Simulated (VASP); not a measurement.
Here is a VASP 6.6.1 calculation.

File INCAR:

```
  ALGO = Normal
  EDIFF = 1E-7
  ENCUT = 520
  GGA = PE
  ISIF = 2
  ISMEAR = 0
  LASPH = T
  LCHARG = F
  LREAL = F
  LWAVE = F
  NBANDS = 16
  NELM = 100
  PREC = Accurate
  SIGMA = 0.1
```

KPOINTS

```
k-points
0
Gamma
  18 18 6
```

POSCAR

```
B3C2
1.0
    2.6933620369      0.0000000000      0.0000000000
   -1.3466810184      2.3325199456      0.0000000000
    0.0000000000      0.0000000000      7.1091163032
B C
3 2
Direct
    0.0000000000      0.0000000000      0.0000000000
    0.3333333333      0.6666666667      0.7832855127
    0.6666666667      0.3333333333      0.2167144873
    0.3333333333      0.6666666667      0.2085916967
    0.6666666667      0.3333333333      0.7914083033
```

Potentials or basis: VASP PAW PBE potentials, release 64 (B, C).

Run with:

```sh
$ cat potpaw_PBE.64/B/POTCAR potpaw_PBE.64/C/POTCAR > POTCAR
$ mpirun -np 1 vasp_std > vasp.out
```

Q: Predict the pressure.

A: 0.1 GPa.

Q: What does it give for the band gap on the k mesh?

A: Zero (an odd number of electrons rules out a gap without spin polarisation).

Stress tensor (GPa, compression positive):
```
 0.20  0.00  0.00
 0.00  0.20  0.00
 0.00  0.00 -0.02
```

Caveat: this functional lacks dispersion, which binds layers or chains, so the pressure and a relaxed spacing across them are unreliable; an odd number of electrons without spin polarisation forces a metal; a magnetic or distorted state may lie lower.

Timing: the PBE single point behind this (5 atoms in its input) took 2.3 min of wall time on one MPI rank of Intel Xeon (Emerald Rapids). The host was shared with other jobs.
